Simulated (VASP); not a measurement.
The system is CdTeS4.

```
CELL_PARAMETERS angstrom
7.01228 0.00000 0.00000
-3.50614 6.07281 0.00000
0.00000 0.00000 3.40692
ATOMIC_POSITIONS crystal
Cd 0.00000 0.00000 0.00000
Te 0.33333 0.66667 0.00000
S 0.66667 0.33333 0.00000
S 0.98391 0.49195 0.50000
S 0.50805 0.49195 0.50000
S 0.50805 0.01609 0.50000
```

The cell was generated, and may not be a known phase.

```yaml
Program: VASP 6.6.1
Task: relaxation of cell and atoms
Functional: PBE
Potentials_or_basis: VASP PAW PBE potentials, release 64 (Cd, Te, S)
Cutoff: 500 eV
k_mesh: 3 × 3 × 6
Occupations: gaussian, width 0.1 eV
Spin: no spin polarisation
```

At the start: pressure -1.0 GPa; volume 24.18 Å³/atom.

Problem. How do energy, volume and symmetry change on relaxing?

Solution. Over 4 steps the energy falls by 2.4 meV/atom and the volume is 23.67 Å³/atom (-2.1 %); space group P-6m2 (No. 187, to 0.1 Å) before and after.

The path:
```
step  energy change (eV)  largest force (eV/Å)  pressure (GPa)  volume (Å³)
   1              0.0000                0.1846           -1.03       145.08
   2             -0.0127                0.0684            0.17       141.83
   3             -0.0128                0.0733            0.12       141.96
   4             -0.0143                0.0369            0.06       142.05
```

Final structure:
```cif
data_structure
_symmetry_space_group_name_H-M 'P 1'
_symmetry_Int_Tables_number 1
_cell_length_a 6.9519
_cell_length_b 6.9519
_cell_length_c 3.3940
_cell_angle_alpha 90.000
_cell_angle_beta 90.000
_cell_angle_gamma 120.000
_cell_volume 142.05
loop_
_atom_site_label
_atom_site_type_symbol
_atom_site_fract_x
_atom_site_fract_y
_atom_site_fract_z
_atom_site_occupancy
Cd1 Cd 0.00000 0.00000 0.00000 1
Te1 Te 0.33333 0.66667 0.00000 1
S1 S 0.66667 0.33333 0.00000 1
S2 S 0.98602 0.49301 0.50000 1
S3 S 0.50699 0.49301 0.50000 1
S4 S 0.50699 0.01398 0.50000 1
```

The PBE cell relaxation behind this (6 atoms in its input) took 5.4 min on one MPI rank of Intel Xeon (Emerald Rapids). Command: `mpirun -np 1 vasp_std > vasp.out`. The host was shared, so the time is rough.
